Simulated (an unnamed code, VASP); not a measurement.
## MgH2 in VASP and in the unnamed code

Contents of INCAR:

```
SYSTEM = MgH2
PREC = Accurate
ENCUT = 600
EDIFF = 1E-7
ISMEAR = 0
SIGMA = 0.1
LREAL = .FALSE.
LASPH = .TRUE.
NELM = 60
ALGO = Normal
ISIF = 3
LWAVE = .FALSE.
LCHARG = .FALSE.
GGA = PE
IBRION = 2
NSW = 90
EDIFFG = -0.04
```

The input KPOINTS:

```
regular mesh
0
G
  6 6 4
  0 0 0
```

File POSCAR:

```
MgH2
1.0
    2.2479461100     -2.3055819800      0.0000000000
    2.2479461100      2.3055819800      0.0000000000
    0.0000000000      0.0000000000      4.8470947400
Mg H
2 4
Direct
    0.0961728700      0.0961728700      0.0000000000
    0.9038271300      0.9038271300      0.5000000000
    0.4072456500      0.0641537300      0.6692364300
    0.5927543500      0.9358462700      0.1692364300
    0.9358462700      0.5927543500      0.8307635700
    0.0641537300      0.4072456500      0.3307635700
```

Input for the unnamed code:

```yaml
crystal:
  lattice:
    - [2.24794611, -2.30558198, 0.0]
    - [2.24794611, 2.30558198, 0.0]
    - [0.0, 0.0, 4.84709474]
  atoms:
    - { symbol: Mg, position: [0.09617287, 0.09617287, 0.0] }
    - { symbol: Mg, position: [0.90382713, 0.90382713, 0.5] }
    - { symbol: H, position: [0.40724565, 0.06415373, 0.66923643] }
    - { symbol: H, position: [0.59275435, 0.93584627, 0.16923643] }
    - { symbol: H, position: [0.93584627, 0.59275435, 0.83076357] }
    - { symbol: H, position: [0.06415373, 0.40724565, 0.33076357] }
basis:
  ecutwfc: 420
kpoints:
  mp_grid: { grid: [6, 6, 4] }
hamiltonian:
  xc: pbe
scf:
  occupations: { method: gaussian, width: 0.1 }
  lower_state_search: "off"
output:
  forces: true
  stress: true
  eigenvalues: true
relax:
  adjacent_minimum: "off"
  f_tol: 0.04
  max_steps: 70
  cell: { stress_tol: 0.4 }
```

Alike in both runs: task relaxation of cell and atoms; functional PBE; k mesh 6 × 6 × 4; occupations gaussian, width 0.1 eV; no spin polarisation.

|  | VASP | unnamed code |
| --- | --- | --- |
| version | VASP 6.6.1 | unnamed code |
| potentials or method | VASP PAW PBE potentials, release 64 (Mg, H), cutoff 600 eV | scalar-relativistic, plane waves, PAW |
| valence electrons in the cell | 8 | 24 |

The unnamed code gave:

```
gap on the k mesh at the Fermi level, each at its own relaxed structure (eV) : 1.79
relaxed volume (Å³/atom)                                                     : 11.01
relaxed cell length with the largest relative difference (Å)                 : 6.195
```

Task: Which values does VASP return?

Result: gap on the k mesh at the Fermi level, each at its own relaxed structure (eV): 1.69; relaxed volume (Å³/atom): 10.12; relaxed cell length with the largest relative difference (Å): 5.659.

One of these differences is far larger than is usual between the two programs; its cause wasn't traced. VASP's potentials hold 8 valence electrons a cell and the unnamed code's 24, so a difference there can come from the potentials and not from the codes.

Noted on VASP's run: the volume moved by over 15 %.

How long it took:

|  | VASP | unnamed code |
| --- | --- | --- |
| wall time | not given | 121 s |
| run on | 1 core | 1 thread |
| processor | Intel Xeon Platinum 8259CL (Skylake/Cascade Lake) | Intel Xeon at 2.5 GHz (Skylake/Cascade Lake) |
| launch command | `mpirun -np 1 vasp_std > vasp.out` | `dft run input.yaml --threads 1 --pin off --max-ram 2560MiB --backend cpu --events-out ev --progress --plain --runs-dir out` |

Each run was timed once on a host shared with other jobs, which can slow it. The unnamed code's time covers its whole relaxation, of 13 steps. The unnamed code was a development build.
